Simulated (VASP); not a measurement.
# Al32O (a cell with a defect) in VASP: relaxation of the atoms with PBE+D3(BJ)

Aim: the relaxation of the atoms of Al32O (a cell with a defect) with PBE+D3(BJ).

Program: VASP 6.6.1. These are calculated values, not measurements. Logs are shortened: lines on timing, memory, paths and dates and some standing lists are left out, and cuts for length are marked.

## 1. The cell of the first run

The cell holds a defect, 33 atoms: a = 8.100 Å, b = 8.100 Å, c = 8.100 Å, α = 90.00°, β = 90.00°, γ = 90.00°.

## 2. Relaxation of the atoms, PBE+D3(BJ)

File INCAR:

```
  PREC = Accurate
  ENCUT = 520
  EDIFF = 1E-6
  ISMEAR = -1
  SIGMA = 0.15
  LREAL = Auto
  LASPH = T
  NELM = 60
  ALGO = Normal
  ISIF = 2
  LWAVE = F
  LCHARG = F
  GGA = PE
  IVDW = 12
  IBRION = 2
  NSW = 45
  EDIFFG = -0.08
  KPAR = 2
```

File KPOINTS:

```
Automatic mesh
0
Gamma
  2 2 2
```

File POSCAR:

```
Al32O
1.0
    8.1000000000      0.0000000000      0.0000000000
    0.0000000000      8.1000000000      0.0000000000
    0.0000000000      0.0000000000      8.1000000000
Al O
32 1
Direct
    0.5000000000      0.0000000000      0.0000000000
    0.7500000000      0.2500000000      0.0000000000
    0.7500000000      0.0000000000      0.2500000000
    0.0000000000      0.0000000000      0.0000000000
    0.2500000000      0.2500000000      0.0000000000
    0.5000000000      0.5000000000      0.0000000000
    0.7500000000      0.7500000000      0.0000000000
    0.2500000000      0.0000000000      0.2500000000
    0.5000000000      0.2500000000      0.2500000000
    0.7500000000      0.5000000000      0.2500000000
    0.5000000000      0.0000000000      0.5000000000
    0.7500000000      0.2500000000      0.5000000000
    0.7500000000      0.0000000000      0.7500000000
    0.0000000000      0.5000000000      0.0000000000
    0.2500000000      0.7500000000      0.0000000000
    0.0000000000      0.2500000000      0.2500000000
    0.2500000000      0.5000000000      0.2500000000
    0.5000000000      0.7500000000      0.2500000000
    0.0000000000      0.0000000000      0.5000000000
    0.2500000000      0.2500000000      0.5000000000
    0.5000000000      0.5000000000      0.5000000000
    0.7500000000      0.7500000000      0.5000000000
    0.2500000000      0.0000000000      0.7500000000
    0.5000000000      0.2500000000      0.7500000000
    0.7500000000      0.5000000000      0.7500000000
    0.0000000000      0.7500000000      0.2500000000
    0.0000000000      0.5000000000      0.5000000000
    0.2500000000      0.7500000000      0.5000000000
    0.0000000000      0.2500000000      0.7500000000
    0.2500000000      0.5000000000      0.7500000000
    0.5000000000      0.7500000000      0.7500000000
    0.0000000000      0.7500000000      0.7500000000
    0.1250489000      0.8745455000      0.6213287000
```

Potentials or basis: VASP PAW PBE potentials, release 64 (Al, O).

On the command line:

```
> cat potpaw_PBE.64/Al/POTCAR potpaw_PBE.64/O/POTCAR > POTCAR
> mpirun -np 4 vasp_std > vasp.out
```

OUTCAR:

```text
PREC = Accurate
   ENCUT = 520
   EDIFF = 1E-6
   ISMEAR = -1
   LREAL = Auto
   LASPH = T
   NELM = 60
   ISIF = 2
   GGA = PE
   IVDW = 12
   IBRION = 2
   NSW = 45
   EDIFFG = -0.08
 IVDW          = 12

 ion  position               nearest neighbor table
   1  0.500  0.000  0.000-   2 2.86   3 2.86   5 2.86   7 2.86   8 2.86   9 2.86  13 2.86  15 2.86
                            18 2.86  23 2.86  24 2.86  31 2.86
   2  0.750  0.250  0.000-   1 2.86   3 2.86   4 2.86   6 2.86   9 2.86  10 2.86  13 2.86  14 2.86
                            16 2.86  24 2.86  25 2.86  29 2.86
   3  0.750  0.000  0.250-   1 2.86   2 2.86   4 2.86   7 2.86   9 2.86  11 2.86  12 2.86  16 2.86
                            18 2.86  19 2.86  22 2.86  26 2.86
   4  0.000  0.000  0.000-   2 2.86   3 2.86   5 2.86   7 2.86   8 2.86  13 2.86  15 2.86  16 2.86
                            23 2.86  26 2.86  29 2.86  32 2.86
   5  0.250  0.250  0.000-   1 2.86   4 2.86   6 2.86   8 2.86   9 2.86  14 2.86  16 2.86  17 2.86
                            23 2.86  24 2.86  29 2.86  30 2.86
   6  0.500  0.500  0.000-   2 2.86   5 2.86   7 2.86   9 2.86  10 2.86  15 2.86  17 2.86  18 2.86
                            24 2.86  25 2.86  30 2.86  31 2.86
   7  0.750  0.750  0.000-   1 2.86   3 2.86   4 2.86   6 2.86  10 2.86  13 2.86  14 2.86  18 2.86
                            25 2.86  26 2.86  31 2.86  32 2.86
   8  0.250  0.000  0.250-   1 2.86   4 2.86   5 2.86   9 2.86  11 2.86  15 2.86  16 2.86  18 2.86
                            19 2.86  20 2.86  26 2.86  28 2.86
   9  0.500  0.250  0.250-   1 2.86   2 2.86   3 2.86   5 2.86   6 2.86   8 2.86  10 2.86  11 2.86
[... 32 lines left out ...]
                            27 2.86  29 2.86  31 2.86  32 2.86
  26  0.000  0.750  0.250-   3 2.86   4 2.86   7 2.86   8 2.86  10 2.86  14 2.86  15 2.86  17 2.86
                            19 2.86  22 2.86  27 2.86  28 2.86
  27  0.000  0.500  0.500-  10 2.86  12 2.86  16 2.86  17 2.86  20 2.86  22 2.86  25 2.86  26 2.86
                            28 2.86  29 2.86  30 2.86  32 2.86
  28  0.250  0.750  0.500-  33 1.73  11 2.86  17 2.86  18 2.86  19 2.86  21 2.86  23 2.86  26 2.86
                            27 2.86  30 2.86  31 2.86  32 2.86   8 2.86
  29  0.000  0.250  0.750-   2 2.86   4 2.86   5 2.86  12 2.86  13 2.86  14 2.86  19 2.86  20 2.86
                            23 2.86  25 2.86  27 2.86  30 2.86
  30  0.250  0.500  0.750-   5 2.86   6 2.86  14 2.86  15 2.86  20 2.86  21 2.86  24 2.86  27 2.86
                            28 2.86  29 2.86  31 2.86  32 2.86
  31  0.500  0.750  0.750-   1 2.86   6 2.86   7 2.86  11 2.86  13 2.86  15 2.86  21 2.86  22 2.86
                            23 2.86  25 2.86  28 2.86  30 2.86
  32  0.000  0.750  0.750-  33 1.77   7 2.86  13 2.86  14 2.86  15 2.86  19 2.86  22 2.86  23 2.86
                            25 2.86  27 2.86  28 2.86  30 2.86   4 2.86
  33  0.125  0.875  0.621-  28 1.73  19 1.74  32 1.77  23 1.77

  LATTYP: Found a simple cubic cell.
 ALAT       =     8.1000000000

  Lattice vectors:

 A1 = (   8.1000000000,   0.0000000000,   0.0000000000)
 A2 = (   0.0000000000,   8.1000000000,   0.0000000000)
 A3 = (   0.0000000000,   0.0000000000,   8.1000000000)

Analysis of symmetry for initial positions (statically):
=====================================================================
 Subroutine PRICEL returns:
 Original cell was already a primitive cell.

 Routine SETGRP: Setting up the symmetry group for a
 simple cubic supercell.

 Subroutine GETGRP returns: Found  1 space group operations
 (whereof  1 operations were pure point group operations)
 out of a pool of 48 trial point group operations.

The static configuration has the point symmetry C_1 .

Analysis of symmetry for dynamics (positions and initial velocities):
=====================================================================
 Subroutine PRICEL returns:
 Original cell was already a primitive cell.

 Routine SETGRP: Setting up the symmetry group for a
 simple cubic supercell.

 Subroutine GETGRP returns: Found  1 space group operations
 (whereof  1 operations were pure point group operations)
 out of a pool of 48 trial point group operations.

The dynamic configuration has the point symmetry C_1 .

 Subroutine INISYM returns: Found  1 space group operations
 (whereof  1 operations are pure point group operations),
 and found     1 'primitive' translations

----------------------------------------------------------------------------------------

                                     Primitive cell

  volume of cell :     531.4410

  direct lattice vectors                    reciprocal lattice vectors
     8.100000000  0.000000000  0.000000000     0.123456790  0.000000000  0.000000000
     0.000000000  8.100000000  0.000000000     0.000000000  0.123456790  0.000000000
     0.000000000  0.000000000  8.100000000     0.000000000  0.000000000  0.123456790

  length of vectors
     8.100000000  8.100000000  8.100000000     0.123456790  0.123456790  0.123456790

  position of ions in fractional coordinates (direct lattice)
     0.500000000  0.000000000  0.000000000
     0.750000000  0.250000000  0.000000000
     0.750000000  0.000000000  0.250000000
     0.000000000  0.000000000  0.000000000
     0.250000000  0.250000000  0.000000000
     0.500000000  0.500000000  0.000000000
[... 25 lines left out ...]
     0.000000000  0.750000000  0.750000000
     0.125048900  0.874545500  0.621328700

  ion indices of the primitive-cell ions
   primitive index   ion index
                 1           1
                 2           2
                 3           3
                 4           4
                 5           5
                 6           6
[... 25 lines left out ...]
                32          32
                33          33

----------------------------------------------------------------------------------------

 KPOINTS: Automatic mesh

Automatic generation of k-mesh.
 Grid dimensions read from file:
 generate k-points for:    2    2    2

 Generating k-lattice:

  Cartesian coordinates                     Fractional coordinates (reciprocal lattice)
     0.061728395  0.000000000  0.000000000     0.500000000  0.000000000  0.000000000
     0.000000000  0.061728395  0.000000000     0.000000000  0.500000000  0.000000000
     0.000000000  0.000000000  0.061728395     0.000000000  0.000000000  0.500000000

  Length of vectors
     0.061728395  0.061728395  0.061728395

  Shift w.r.t. Gamma in fractional coordinates (k-lattice)
     0.000000000  0.000000000  0.000000000

 Subroutine IBZKPT returns following result:
 ===========================================

 Found      8 irreducible k-points:

 Following reciprocal coordinates:
            Coordinates               Weight
  0.000000  0.000000  0.000000      1.000000
  0.500000  0.000000  0.000000      1.000000
  0.000000  0.500000  0.000000      1.000000
  0.000000  0.000000  0.500000      1.000000
  0.500000  0.500000  0.000000      1.000000
  0.000000  0.500000  0.500000      1.000000
  0.500000  0.000000  0.500000      1.000000
  0.500000  0.500000  0.500000      1.000000
   k-points           NKPTS =      8   k-points in BZ     NKDIM =      8   number of bands    NBANDS=     68
   number of dos      NEDOS =    301   number of ions     NIONS =     33
   total plane-waves  NPLWV = 216000
   dimension x,y,z NGX =    60 NGY =   60 NGZ =   60
   dimension x,y,z NGXF=   120 NGYF=  120 NGZF=  120
   ions per type =              32   1
   NGX,Y,Z   is equivalent  to a cutoff of  12.31, 12.31, 12.31 a.u.
   NGXF,Y,Z  is equivalent  to a cutoff of  24.63, 24.63, 24.63 a.u.
 SYSTEM =  unknown system
   PREC   = accura    normal or accurate (medium, high low for compatibility)
   ISTART =      0    job   : 0-new  1-cont  2-samecut
   ICHARG =      2    charge: 1-file 2-atom 10-const
   ISPIN  =      1    spin polarized calculation?
   LNONCOLLINEAR =      F non collinear calculations
   LSORBIT =      F    spin-orbit coupling
   LASPH  =      T    aspherical Exc in radial PAW
   ENCUT  =  520.0 eV  38.22 Ry    6.18 a.u.  15.06 15.06 15.06*2*pi/ulx,y,z
   NELM   =     60;   NELMIN=  2; NELMDL= -5     # of ELM steps
   EDIFF  = 0.1E-05   stopping-criterion for ELM
   LREAL  =      T    real-space projection
   EDIFFG = -.8E-01   stopping-criterion for IOM
   NSW    =     45    number of steps for IOM
   IBRION =      2    ionic relax: 0-MD 1-quasi-New 2-CG
   NFREE  =      1    steps in history (QN), initial steepest desc. (CG)
   ISIF   =      2    stress and relaxation
   ISYM   =      2    0-nonsym 1-usesym 2-fastsym
   POTIM  = 0.5000    time-step for ionic-motion
   TEBEG  =    0.0;   TEEND  =   0.0 temperature during run
   PSTRESS=    0.0 pullay stress
   NELECT =     102.0000    total number of electrons
   NUPDOWN=      -1.0000    fix difference up-down
   EMIN   =  10.00;   EMAX   =-10.00  energy-range for DOS
   EFERMI =   0.00;   METHOD = LEGACY
   ISMEAR =    -1;   SIGMA  =   0.15  broadening in eV -4-tet -1-fermi 0-gaus
   EFERMI_NEDOS =   21; number of points for ismear=-14 and -15
   IALGO  =     38    algorithm
   IMIX   =      4    mixing-type and parameters
     AMIX     =   0.40;   BMIX     =  1.00
     AMIX_MAG =   1.60;   BMIX_MAG =  1.00
  volume/ion in A,a.u.               =      16.10       108.68
  Fermi-wavevector in a.u.,A,eV,Ry     =   0.944329  1.784523 12.133087  0.891757
  Thomas-Fermi vector in A             =   2.072123
   LORBIT       =      0    0 simple, 1 ext, 2 COOP (PROOUT), +10 PAW based schemes
   GGA     = PE    functional components
   LHFCALC =     F    Hartree Fock is set to
   AEXX    =    0.0000 exact exchange contribution
   IVDW    =    12    specifies the selected vdW correction
   LEPSILON=     F    determine dielectric tensor
   LRPA    =     F    only Hartree local field effects (RPA)
 conjugate gradient relaxation of ions
 non-spin polarized calculation
  energy-cutoff  :      520.00
  volume of cell :      531.44
 maximum number of plane-waves:     14400
   NGX = 31   NGY = 31   NGZ = 31

--------------------------------------- Ionic step        1  -------------------------------------------

 number of electron     101.9999996 magnetization

 Free energy of the ion-electron system (eV)
  ---------------------------------------------------
  ext. energy  EPLUGINS =         0.00000000
  ---------------------------------------------------
  free energy    TOTEN  =      -127.77121996 eV

  energy without entropy =     -126.71357144  energy(sigma->0) =     -127.24239570

------------------------ aborting loop because EDIFF is reached ----------------------------------------

 Edisp (eV)  -10.91509

 E8    (eV) :    -4.8580
[... 417 lines left out ...]
--------------------------------------- Ionic step        7  -------------------------------------------

 number of electron     101.9999993 magnetization

 Free energy of the ion-electron system (eV)
  ---------------------------------------------------
  ext. energy  EPLUGINS =         0.00000000
  ---------------------------------------------------
  free energy    TOTEN  =      -128.75267413 eV

  energy without entropy =     -127.79733946  energy(sigma->0) =     -128.27500679

 E-fermi :   7.8103     XC(G=0): -10.2356

 val. band max:        7.6962401714   @ k =   0.5000   0.0000   0.0000
 cond. band min:       7.8503904822   @ k =   0.5000   0.0000   0.0000
 fundamental gap:      0.1541503108
 Fermi energy:         7.8102508366

 k-point     1 :       0.0000    0.0000    0.0000
  band No.  band energies     occupation
      1     -13.2653      2.00000
      2      -2.9622      2.00000
      3      -1.1189      2.00000
      4      -1.1172      2.00000
      5      -1.1162      2.00000
      6      -0.8817      2.00000
[... 517 lines left out ...]
     62      11.3225      0.00000
     63      11.3232      0.00000
 [bands above 63 left out]

------------------------ aborting loop because EDIFF is reached ----------------------------------------

 Edisp (eV)  -10.91390

 E8    (eV) :    -4.8579
[... 56 lines left out ...]
  FREE ENERGIE OF THE ION-ELECTRON SYSTEM (eV)
  ---------------------------------------------------
  free  energy   TOTEN  =      -139.6665699711 eV

  energy  without entropy=     -138.7112353034  energy(sigma->0) =     -139.18890264

 reached required accuracy - stopping structural energy minimisation
```

It took 6.7 min on 4 MPI ranks of Intel Xeon Platinum 8488C (Sapphire Rapids), shared host; peak memory 0.4 GiB.

Results:

```yaml
Free_energy: -139.6666 eV
Energy_gained_by_relaxing: 29.7 meV/atom
Ionic_steps: 7
Pressure_after_relaxing: -2.7 GPa
Largest_force_after_relaxing: 0.046 eV/Å
Band_gap_on_the_k_mesh: zero (bands 51 and 52 overlap by 0.83 eV)
Dispersion_energy_per_atom: -0.331 eV
```

Forces in eV/Å, atoms in the order of the input:
```
Al   0.002  0.037 -0.001
Al  -0.026  0.026  0.024
Al   0.005  0.038  0.002
Al  -0.014  0.014  0.012
Al   0.037  0.002 -0.001
Al   0.026 -0.027  0.024
Al  -0.001 -0.037 -0.002
Al   0.013  0.013 -0.014
Al   0.026  0.025 -0.028
Al  -0.026 -0.026 -0.028
Al   0.014  0.012 -0.016
Al   0.006 -0.007 -0.037
Al  -0.013  0.014  0.012
Al  -0.037 -0.002 -0.001
Al   0.014 -0.014  0.012
Al  -0.038 -0.005  0.002
Al   0.038  0.006  0.003
Al  -0.006 -0.038  0.004
Al   0.000  0.000 -0.003
Al   0.013  0.013 -0.016
Al  -0.007  0.007 -0.038
Al  -0.014 -0.013 -0.016
Al  -0.001 -0.002 -0.003
Al   0.003  0.003  0.038
Al  -0.002 -0.003  0.038
Al  -0.013 -0.013 -0.014
Al  -0.013 -0.014 -0.015
Al  -0.001  0.001 -0.001
Al  -0.014  0.013  0.011
Al   0.014 -0.013  0.011
Al   0.013 -0.014  0.011
Al   0.001  0.001 -0.003
O    0.001  0.003  0.034
```

The path:
```
step  energy change (eV)  largest force (eV/Å)  pressure (GPa)
   1              0.0000                3.4748           -1.57
   2             -0.8774                0.3631           -2.72
   3             -0.8776                0.3597           -2.71
   4             -0.9421                0.2058           -2.71
   5             -0.9742                0.2030           -2.67
   6             -0.9743                0.1886           -2.67
   7             -0.9803                0.0460           -2.67
```

Final structure:
```yaml
crystal:
  lattice:
    - [8.10000, 0.00000, 0.00000]
    - [0.00000, 8.10000, 0.00000]
    - [0.00000, 0.00000, 8.10000]
  atoms:
    - { symbol: Al, position: [0.50429, 0.99927, 0.00427] }
    - { symbol: Al, position: [0.74945, 0.25054, 0.00052] }
    - { symbol: Al, position: [0.74549, 0.99926, 0.24546] }
    - { symbol: Al, position: [0.99906, 0.00094, 0.00288] }
    - { symbol: Al, position: [0.24927, 0.25429, 0.00427] }
    - { symbol: Al, position: [0.50055, 0.49945, 0.00052] }
    - { symbol: Al, position: [0.74568, 0.75073, 0.00430] }
    - { symbol: Al, position: [0.25097, 0.00097, 0.24681] }
    - { symbol: Al, position: [0.50055, 0.25055, 0.24942] }
    - { symbol: Al, position: [0.74944, 0.49944, 0.24942] }
    - { symbol: Al, position: [0.50305, 0.00097, 0.49901] }
    - { symbol: Al, position: [0.74547, 0.25453, 0.50075] }
    - { symbol: Al, position: [0.74696, 0.00093, 0.75092] }
    - { symbol: Al, position: [0.00073, 0.49568, 0.00430] }
    - { symbol: Al, position: [0.25094, 0.74906, 0.00288] }
    - { symbol: Al, position: [0.00074, 0.25451, 0.24546] }
    - { symbol: Al, position: [0.24925, 0.49545, 0.24543] }
    - { symbol: Al, position: [0.50455, 0.75075, 0.24542] }
    - { symbol: Al, position: [0.98879, 0.01121, 0.48882] }
    - { symbol: Al, position: [0.25098, 0.25303, 0.49902] }
    - { symbol: Al, position: [0.50458, 0.49542, 0.50075] }
    - { symbol: Al, position: [0.74694, 0.74902, 0.49901] }
    - { symbol: Al, position: [0.26084, 0.01083, 0.76079] }
    - { symbol: Al, position: [0.50429, 0.25429, 0.74928] }
    - { symbol: Al, position: [0.74570, 0.49569, 0.74928] }
    - { symbol: Al, position: [0.99903, 0.74902, 0.24681] }
    - { symbol: Al, position: [0.99902, 0.49693, 0.49901] }
    - { symbol: Al, position: [0.26128, 0.73872, 0.48877] }
    - { symbol: Al, position: [0.99908, 0.25302, 0.75093] }
    - { symbol: Al, position: [0.25093, 0.49694, 0.75093] }
    - { symbol: Al, position: [0.50304, 0.74907, 0.75093] }
    - { symbol: Al, position: [0.98913, 0.73913, 0.76083] }
    - { symbol: O, position: [0.12499, 0.87490, 0.62413] }
```

Levels at points of the mesh, in eV from the Fermi level:
| k point | band 48 | band 49 | band 50 | band 51 | band 52 | band 53 | band 54 | band 55 |
| --- | --- | --- | --- | --- | --- | --- | --- | --- |
| (0.00, 0.00, 0.00) | -0.47 | 0.30 | 0.30 | 0.30 | 0.53 | 0.67 | 0.67 | 0.68 |
| (0.50, 0.00, 0.00) | -0.49 | -0.22 | -0.12 | -0.12 | -0.11 | 0.04 | 0.18 | 0.18 |
| (0.00, 0.50, 0.00) | -0.49 | -0.22 | -0.12 | -0.12 | -0.11 | 0.04 | 0.18 | 0.18 |
| (0.00, 0.00, 0.50) | -0.48 | -0.22 | -0.12 | -0.12 | -0.11 | 0.04 | 0.18 | 0.18 |
| (0.50, 0.50, 0.00) | -0.30 | -0.17 | -0.17 | 0.11 | 0.62 | 0.97 | 1.00 | 1.00 |
| (0.00, 0.50, 0.50) | -0.30 | -0.17 | -0.17 | 0.11 | 0.62 | 0.97 | 1.00 | 1.00 |
| (0.50, 0.00, 0.50) | -0.30 | -0.17 | -0.17 | 0.11 | 0.62 | 0.97 | 1.00 | 1.00 |
| (0.50, 0.50, 0.50) | -0.55 | -0.54 | -0.54 | -0.54 | -0.52 | -0.52 | -0.52 | -0.47 |

Caveat: the k points lie up to 0.39 Å⁻¹ apart, too coarse for converged energies and pressures of a metal; the relaxation stopped at a loose force limit of 0.08 eV/Å, so its end isn't a converged minimum.

The gap in the log of VASP goes by the Fermi energy; the results here count the filled bands.